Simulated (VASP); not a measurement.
Here is a VASP 6.6.1 calculation.

Contents of INCAR:

```
ALGO     = Normal         # electronic algorithm
DIPOL    = 0.5 0.5 0.428
EDIFF    = 1E-6           # SCF threshold, eV
ENCUT    = 400            # plane-wave cutoff, eV
GGA      = PE             # functional
GGA_COMPAT= False        
IDIPOL   = 3            
ISIF     = 2              # what is computed and relaxed
ISMEAR   = 0              # smearing method
LASPH    = True           # aspherical terms in the spheres
LCHARG   = False          # write CHGCAR
LDIPOL   = True         
LREAL    = False          # projectors in reciprocal space
LWAVE    = False          # write WAVECAR
NBANDS   = 12             # bands
NELM     = 120            # most SCF steps
NELMDL   = -8           
PREC     = Accurate       # precision mode
SIGMA    = 0.05           # smearing width, eV
```

KPOINTS

```
k-points
0
Gamma
  12 12 1
```

The input POSCAR:

```
As
1.0
    3.6055096697      0.0000000003      0.0000000000
   -1.8027548351      3.1224629674      0.0000000000
    0.0000000000      0.0000000000     26.3020121410
As
2
Direct
    0.3333333333      0.6666666667      0.4013176544
    0.6666666667      0.3333333333      0.4542067069
```

Potentials or basis: VASP PAW PBE potentials, release 64 (As).

Launch:

```console
$ cat potpaw_PBE.64/As/POTCAR > POTCAR
$ mpirun -np 1 vasp_std > vasp.out
```

Question: What does it give for the band gap on the k mesh?

Answer: 1.64 eV (least direct gap 1.95 eV).

Question: What does it give for the largest force?

Answer: 0.084 eV/Å.

Forces in eV/Å, atoms in the order of the input:
```
As   0.000  0.000 -0.084
As   0.000  0.000  0.084
```

The PBE single point behind this (2 atoms in its input) took 92 s of wall time on one MPI rank of Intel Xeon (Emerald Rapids). The host was shared with other jobs.
